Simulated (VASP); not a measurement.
# ZrGa2S2 (P4/mmm) in VASP: notebook

ZrGa2S2 is run at these levels: PBE; tasks: single point.

Everything below comes from runs of VASP 6.6.1. Logs are shortened: lines on timing, memory, paths and dates and some standing lists are left out, and cuts for length are marked.

### 1 The cell of the first run

It takes space group P4/mmm (No. 123, tetragonal). Conventional cell: a = 4.469 Å, b = 4.469 Å, c = 5.807 Å, α = 90.00°, β = 90.00°, γ = 90.00°. Zr (site symmetry 4/mmm) has 4 S at 2.23 Å within 3.0 Å. Ga (site symmetry 4mm) has 2 Ga at 2.47 to 3.33 Å and 4 S at 2.55 Å and 4 Zr at 3.39 Å within 3.4 Å. Within 3.0 Å of S (site symmetry mmm) lie 2 Zr at 2.23 Å and 4 Ga at 2.55 Å.

The cell was generated, and may not be a known phase.

### 2 Single point, PBE

Contents of INCAR:

```
ALGO = Normal
EDIFF = 1E-6
ENCUT = 500
GGA = PE
GGA_COMPAT = F
ISIF = 2
ISMEAR = 0
LASPH = T
LCHARG = F
LREAL = F
LWAVE = F
NBANDS = 33
NELM = 120
PREC = Accurate
SIGMA = 0.1
```

Contents of KPOINTS:

```
k-points
0
Gamma
  4 4 4
```

Contents of POSCAR:

```
ZrGa2S2
1.0
    4.4687096100      0.0000000000      0.0000000000
    0.0000000000      4.4687096100      0.0000000000
    0.0000000000      0.0000000000      5.8065813800
Zr Ga S
1 2 2
Direct
    0.0000000000      0.0000000000      0.0000000000
    0.5000000000      0.5000000000      0.2131151800
    0.5000000000      0.5000000000      0.7868848200
    0.5000000000      0.0000000000      0.0000000000
    0.0000000000      0.5000000000      0.0000000000
```

Potentials or basis: VASP PAW PBE potentials, release 64 (Zr_sv, Ga_d, S).

Started as:

```sh
cat potpaw_PBE.64/Zr_sv/POTCAR potpaw_PBE.64/Ga_d/POTCAR potpaw_PBE.64/S/POTCAR > POTCAR
mpirun -np 1 vasp_std > vasp.out
```

OUTCAR:

```text
EDIFF = 1E-6
   ENCUT = 500
   GGA = PE
   ISIF = 2
   ISMEAR = 0
   LASPH = T
   LREAL = F
   NELM = 120
   PREC = Accurate

 ion  position               nearest neighbor table
   1  0.000  0.000  0.000-   4 2.23   5 2.23   5 2.23   4 2.23   2 3.39   3 3.39   2 3.39   2 3.39
                             3 3.39   3 3.39   2 3.39   3 3.39
   2  0.500  0.500  0.213-   3 2.47   4 2.55   5 2.55   4 2.55   5 2.55   1 3.39   1 3.39   1 3.39
                             1 3.39
   3  0.500  0.500  0.787-   2 2.47   4 2.55   5 2.55   4 2.55   5 2.55   1 3.39   1 3.39   1 3.39
                             1 3.39
   4  0.500  0.000  0.000-   1 2.23   1 2.23   3 2.55   2 2.55   3 2.55   2 2.55
   5  0.000  0.500  0.000-   1 2.23   1 2.23   3 2.55   2 2.55   2 2.55   3 2.55

  LATTYP: Found a simple tetragonal cell.
 ALAT       =     4.4687096100
 C/A-ratio  =     1.2993865985

  Lattice vectors:

 A1 = (   4.4687096100,   0.0000000000,   0.0000000000)
 A2 = (   0.0000000000,   4.4687096100,   0.0000000000)
 A3 = (   0.0000000000,   0.0000000000,   5.8065813800)

Analysis of symmetry for initial positions (statically):
=====================================================================
 Subroutine PRICEL returns:
 Original cell was already a primitive cell.

 Routine SETGRP: Setting up the symmetry group for a
 simple tetragonal supercell.

 Subroutine GETGRP returns: Found 16 space group operations
 (whereof 16 operations were pure point group operations)
 out of a pool of 16 trial point group operations.

The static configuration has the point symmetry D_4h.

Analysis of symmetry for dynamics (positions and initial velocities):
=====================================================================
 Subroutine PRICEL returns:
 Original cell was already a primitive cell.

 Routine SETGRP: Setting up the symmetry group for a
 simple tetragonal supercell.

 Subroutine GETGRP returns: Found 16 space group operations
 (whereof 16 operations were pure point group operations)
 out of a pool of 16 trial point group operations.

The dynamic configuration has the point symmetry D_4h.

 Subroutine INISYM returns: Found 16 space group operations
 (whereof 16 operations are pure point group operations),
 and found     1 'primitive' translations

----------------------------------------------------------------------------------------

                                     Primitive cell

  volume of cell :     115.9537

  direct lattice vectors                    reciprocal lattice vectors
     4.468709610  0.000000000  0.000000000     0.223778246  0.000000000  0.000000000
     0.000000000  4.468709610  0.000000000     0.000000000  0.223778246  0.000000000
     0.000000000  0.000000000  5.806581380     0.000000000  0.000000000  0.172218373

  length of vectors
     4.468709610  4.468709610  5.806581380     0.223778246  0.223778246  0.172218373

  position of ions in fractional coordinates (direct lattice)
     0.000000000  0.000000000  0.000000000
     0.500000000  0.500000000  0.213115180
     0.500000000  0.500000000  0.786884820
     0.500000000  0.000000000  0.000000000
     0.000000000  0.500000000  0.000000000

  ion indices of the primitive-cell ions
   primitive index   ion index
                 1           1
                 2           2
                 3           3
                 4           4
                 5           5

----------------------------------------------------------------------------------------

 KPOINTS: k-points

Automatic generation of k-mesh.
 Grid dimensions read from file:
 generate k-points for:    4    4    4

 Generating k-lattice:

  Cartesian coordinates                     Fractional coordinates (reciprocal lattice)
     0.055944562  0.000000000  0.000000000     0.250000000  0.000000000  0.000000000
     0.000000000  0.055944562  0.000000000     0.000000000  0.250000000  0.000000000
     0.000000000  0.000000000  0.043054593     0.000000000  0.000000000  0.250000000

  Length of vectors
     0.055944562  0.055944562  0.043054593

  Shift w.r.t. Gamma in fractional coordinates (k-lattice)
     0.000000000  0.000000000  0.000000000

 Subroutine IBZKPT returns following result:
 ===========================================

 Found     18 irreducible k-points:

 Following reciprocal coordinates:
            Coordinates               Weight
  0.000000  0.000000  0.000000      1.000000
  0.250000  0.000000  0.000000      4.000000
  0.500000  0.000000  0.000000      2.000000
  0.250000  0.250000  0.000000      4.000000
  0.500000  0.250000  0.000000      4.000000
  0.500000  0.500000  0.000000      1.000000
[... 10 lines left out ...]
  0.500000  0.250000  0.500000      4.000000
  0.500000  0.500000  0.500000      1.000000
   k-points           NKPTS =     18   k-points in BZ     NKDIM =     18   number of bands    NBANDS=     33
   number of dos      NEDOS =    301   number of ions     NIONS =      5
   total plane-waves  NPLWV =  54432
   dimension x,y,z NGX =    36 NGY =   36 NGZ =   42
   dimension x,y,z NGXF=    72 NGYF=   72 NGZF=   84
   ions per type =               1   2   2
   NGX,Y,Z   is equivalent  to a cutoff of  13.39, 13.39, 12.02 a.u.
   NGXF,Y,Z  is equivalent  to a cutoff of  26.79, 26.79, 24.05 a.u.
 SYSTEM =  unknown system
   PREC   = accura    normal or accurate (medium, high low for compatibility)
   ISTART =      0    job   : 0-new  1-cont  2-samecut
   ICHARG =      2    charge: 1-file 2-atom 10-const
   ISPIN  =      1    spin polarized calculation?
   LNONCOLLINEAR =      F non collinear calculations
   LSORBIT =      F    spin-orbit coupling
   LASPH  =      T    aspherical Exc in radial PAW
   ENCUT  =  500.0 eV  36.75 Ry    6.06 a.u.   8.15  8.15 10.59*2*pi/ulx,y,z
   NELM   =    120;   NELMIN=  2; NELMDL= -5     # of ELM steps
   EDIFF  = 0.1E-05   stopping-criterion for ELM
   LREAL  =      F    real-space projection
   EDIFFG = 0.1E-04   stopping-criterion for IOM
   NSW    =      0    number of steps for IOM
   IBRION =     -1    ionic relax: 0-MD 1-quasi-New 2-CG
   NFREE  =      0    steps in history (QN), initial steepest desc. (CG)
   ISIF   =      2    stress and relaxation
   ISYM   =      2    0-nonsym 1-usesym 2-fastsym
   POTIM  = 0.5000    time-step for ionic-motion
   TEBEG  =    0.0;   TEEND  =   0.0 temperature during run
   PSTRESS=    0.0 pullay stress
   NELECT =      50.0000    total number of electrons
   NUPDOWN=      -1.0000    fix difference up-down
   EMIN   =  10.00;   EMAX   =-10.00  energy-range for DOS
   EFERMI =   0.00;   METHOD = LEGACY
   ISMEAR =     0;   SIGMA  =   0.10  broadening in eV -4-tet -1-fermi 0-gaus
   EFERMI_NEDOS =   21; number of points for ismear=-14 and -15
   IALGO  =     38    algorithm
   IMIX   =      4    mixing-type and parameters
     AMIX     =   0.40;   BMIX     =  1.00
     AMIX_MAG =   1.60;   BMIX_MAG =  1.00
  volume/ion in A,a.u.               =      23.19       156.50
  Fermi-wavevector in a.u.,A,eV,Ry     =   1.236811  2.337233 20.812842  1.529701
  Thomas-Fermi vector in A             =   2.371404
   LORBIT       =      0    0 simple, 1 ext, 2 COOP (PROOUT), +10 PAW based schemes
   GGA     = PE    functional components
   LHFCALC =     F    Hartree Fock is set to
   AEXX    =    0.0000 exact exchange contribution
   IVDW    =     0    specifies the selected vdW correction
   LEPSILON=     F    determine dielectric tensor
   LRPA    =     F    only Hartree local field effects (RPA)
 non-spin polarized calculation
 Gauss-broadening in eV      SIGMA  =   0.10
  energy-cutoff  :      500.00
  volume of cell :      115.95
 maximum number of plane-waves:      2976
 NGX is ok and might be reduce to    36

 number of electron      49.9999987 magnetization

 Free energy of the ion-electron system (eV)
  ---------------------------------------------------
  ext. energy  EPLUGINS =         0.00000000
  ---------------------------------------------------
  free energy    TOTEN  =       -20.30445427 eV

  energy without entropy =      -20.28211087  energy(sigma->0) =      -20.29328257

 E-fermi :   5.1743     XC(G=0):  -9.2010

 val. band max:        5.1680050682   @ k =   0.2500   0.0000   0.0000
 cond. band min:       5.1950113135   @ k =   0.5000   0.2500   0.2500
 fundamental gap:      0.0270062453
 Fermi energy:         5.1743376258

 k-point     1 :       0.0000    0.0000    0.0000
  band No.  band energies     occupation
      1     -43.6427      2.00000
      2     -22.2008      2.00000
      3     -22.2008      2.00000
      4     -21.7646      2.00000
      5     -10.8483      2.00000
      6     -10.2191      2.00000
[... 25 lines left out ...]
     32       9.1317      0.00000
     33      10.0800      0.00000

 k-point     2 :       0.2500    0.0000    0.0000
  band No.  band energies     occupation
      1     -43.6414      2.00000
      2     -22.2705      2.00000
      3     -22.1985      2.00000
      4     -21.7625      2.00000
      5     -10.5617      2.00000
      6     -10.1190      2.00000
[... 25 lines left out ...]
     32       9.3262      0.00000
     33      10.3100      0.00000

 k-point     3 :       0.5000    0.0000    0.0000
  band No.  band energies     occupation
      1     -43.6400      2.00000
      2     -22.3382      2.00000
      3     -22.1962      2.00000
      4     -21.7604      2.00000
      5     -10.4447      2.00000
      6     -10.0083      2.00000
[... 25 lines left out ...]
     32       9.2375      0.00000
     33       9.6998      0.00000

 k-point     4 :       0.2500    0.2500    0.0000
  band No.  band energies     occupation
      1     -43.6401      2.00000
      2     -22.2684      2.00000
      3     -22.2665      2.00000
      4     -21.7605      2.00000
      5     -10.2918      2.00000
      6     -10.1376      2.00000
[... 457 lines left out ...]
     32       9.8142      0.00000
     33       9.9842      0.00000

 k-point    17 :       0.5000    0.2500    0.5000
  band No.  band energies     occupation
      1     -43.6387      2.00000
      2     -22.3345      2.00000
      3     -22.2644      2.00000
      4     -21.7588      2.00000
      5     -10.2249      2.00000
      6     -10.0439      2.00000
[... 25 lines left out ...]
     32       9.8158      0.00000
     33      10.3107      0.00000

 k-point    18 :       0.5000    0.5000    0.5000
  band No.  band energies     occupation
      1     -43.6374      2.00000
      2     -22.3308      2.00000
      3     -22.3308      2.00000
      4     -21.7570      2.00000
      5     -10.0817      2.00000
      6     -10.0817      2.00000
[... 25 lines left out ...]
     32       8.9851      0.00000
     33       9.3457      0.00000

------------------------ aborting loop because EDIFF is reached ----------------------------------------

  FORCE on cell =-STRESS in cart. coord.  units (eV):
  Direction    XX          YY          ZZ          XY          YZ          ZX
  --------------------------------------------------------------------------------------
  -------------------------------------------------------------------------------------
  Total       28.2532743     28.2532743      5.4100193      0.0000000     -0.0000000      0.0000000
  in kB      390.3863139    390.3863139     74.7523088      0.0000000     -0.0000000      0.0000000
  external PRESSURE =     285.1749789 kB  Pullay stress =       0.0000000 kB

 VOLUME and BASIS-vectors are now :
 -----------------------------------------------------------------------------
  energy-cutoff  :      500.00
  volume of cell :      115.95
      direct lattice vectors                 reciprocal lattice vectors
     4.468709610  0.000000000  0.000000000     0.223778246  0.000000000  0.000000000
     0.000000000  4.468709610  0.000000000     0.000000000  0.223778246  0.000000000
     0.000000000  0.000000000  5.806581380     0.000000000  0.000000000  0.172218373

 POSITION                                       TOTAL-FORCE (eV/Angst)
 -----------------------------------------------------------------------------------
      0.00000      0.00000      0.00000         0.000000      0.000000      0.000000
      2.23435      2.23435      1.23747        -0.000000     -0.000000      3.238995
      2.23435      2.23435      4.56911         0.000000     -0.000000     -3.238995
      2.23435      0.00000      0.00000         0.000000      0.000000      0.000000
      0.00000      2.23435      0.00000         0.000000      0.000000      0.000000
 -----------------------------------------------------------------------------------
    total drift:                                0.000000      0.000000      0.000000

  FREE ENERGIE OF THE ION-ELECTRON SYSTEM (eV)
  ---------------------------------------------------
  free  energy   TOTEN  =       -20.3044542725 eV

  energy  without entropy=      -20.2821108669  energy(sigma->0) =      -20.29328257
```

Wall time 65 s (1 thread of Intel Xeon 8481C, shared host); peak memory 0.25 GiB.

What came out:

```
Free energy            : -20.3045 eV
Pressure               : 28.5 GPa
Largest force          : 3.239 eV/Å
Band gap on the k mesh : zero (bands 25 and 26 overlap by 2.04 eV)
```

Forces on the atoms (eV/Å):
```
Zr   0.000  0.000  0.000
Ga   0.000  0.000  3.239
Ga   0.000  0.000 -3.239
S    0.000  0.000  0.000
S    0.000  0.000  0.000
```

Stress tensor (GPa, compression positive):
```
39.04  0.00  0.00
 0.00 39.04  0.00
 0.00  0.00  7.48
```

Caveat: the stress differs along the axes, from 7 to 39 GPa; forces of over 1 eV/Å act on the atoms, so gaps and moduli don't describe the material at rest.

### 3 Single point, PBE, collinear spin

This run uses another cell than the first one, of 27.67 Å³/atom.

Contents of INCAR:

```
PREC = Accurate
ENCUT = 500
EDIFF = 1E-6
ISMEAR = 0
SIGMA = 0.1
LREAL = False
LASPH = True
NELM = 200
ALGO = Normal
ISIF = 2
LWAVE = False
LCHARG = True
ISPIN = 2
MAGMOM = 1 0 0 0 0
LORBIT = 11
LMAXMIX = 4
GGA = PE
LELF = True
LVHAR = True
NBANDS = 37
GGA_COMPAT = False
```

Contents of KPOINTS:

```
Automatic mesh
0
Gamma
  4 4 4
```

Contents of POSCAR:

```
ZrGa2S2
1.0
    5.0553487901      0.0000000000      0.0000000000
    0.0000000000      5.0553487901      0.0000000000
    0.0000000000      0.0000000000      5.4126595732
Zr Ga S
1 2 2
Direct
    0.0000000000      0.0000000000      0.0000000000
    0.5000000000      0.5000000000      0.2511176722
    0.5000000000      0.5000000000      0.7488823278
    0.5000000000      0.0000000000      0.0000000000
    0.0000000000      0.5000000000      0.0000000000
```

Potentials or basis: VASP PAW PBE potentials, release 64 (Zr_sv, Ga_d, S).

Started as:

```sh
cat potpaw_PBE.64/Zr_sv/POTCAR potpaw_PBE.64/Ga_d/POTCAR potpaw_PBE.64/S/POTCAR > POTCAR
mpirun -np 1 vasp_std > vasp.out
```

It took 2.6 min on 1 thread of Intel Xeon 8481C, shared host; peak memory 0.37 GiB.

Results (log left out):

| Property | Result |
| --- | --- |
| Free energy | -24.0338 eV |
| Pressure | 0.4 GPa |
| Largest force | 0.096 eV/Å |
| Net moment | 1.01 μB per cell |
| Site moments | Zr +0.53; Ga +0.01; S -0.02 μB |
| Valence electrons inside the program's atomic spheres | Zr 9.72; Ga 11.48; S 3.72 |

Forces in eV/Å, atoms in the order of the input:
```
Zr   0.000  0.000  0.000
Ga   0.000  0.000 -0.096
Ga   0.000  0.000  0.096
S    0.000  0.000  0.000
S    0.000  0.000  0.000
```

Stress tensor (GPa, compression positive):
```
0.62 0.00 0.00
0.00 0.62 0.00
0.00 0.00 0.10
```

Levels at points of the mesh, in eV from the Fermi level:
Spin up:
```csv
k point,band 23,band 24,band 25,band 26,band 27,band 28
"(0.00, 0.00, 0.00)",-2.67,-1.85,-0.71,-0.41,-0.41,-0.34
"(0.50, 0.00, 0.00)",-3.21,-1.25,-1.00,-0.15,0.71,1.38
"(0.50, 0.50, 0.00)",-2.86,-2.07,-0.68,0.31,0.31,0.54
"(0.00, 0.00, 0.50)",-2.64,-2.29,-0.83,-0.83,-0.69,0.12
"(0.50, 0.00, 0.50)",-2.97,-0.52,-0.32,0.07,1.07,1.41
"(0.50, 0.50, 0.50)",-2.06,-0.68,0.29,1.03,1.72,1.72
```
Spin down:
```csv
k point,band 21,band 22,band 23,band 24,band 25,band 26,band 27,band 28
"(0.00, 0.00, 0.00)",-2.78,-2.65,-2.65,-1.69,-0.48,0.09,0.09,0.29
"(0.50, 0.00, 0.00)",-3.68,-3.48,-3.20,-0.94,-0.50,0.42,0.73,1.61
"(0.50, 0.50, 0.00)",-4.06,-3.51,-2.84,-2.09,0.36,0.36,0.48,0.70
"(0.00, 0.00, 0.50)",-2.93,-2.63,-2.63,-2.26,-0.46,-0.43,-0.43,1.12
"(0.50, 0.00, 0.50)",-4.11,-3.46,-2.89,-0.52,0.26,1.02,1.09,1.65
"(0.50, 0.50, 0.50)",-4.40,-4.40,-2.08,-0.57,1.43,1.85,2.17,2.17
```

The gap in the log of VASP goes by the Fermi energy; the results here count the filled bands.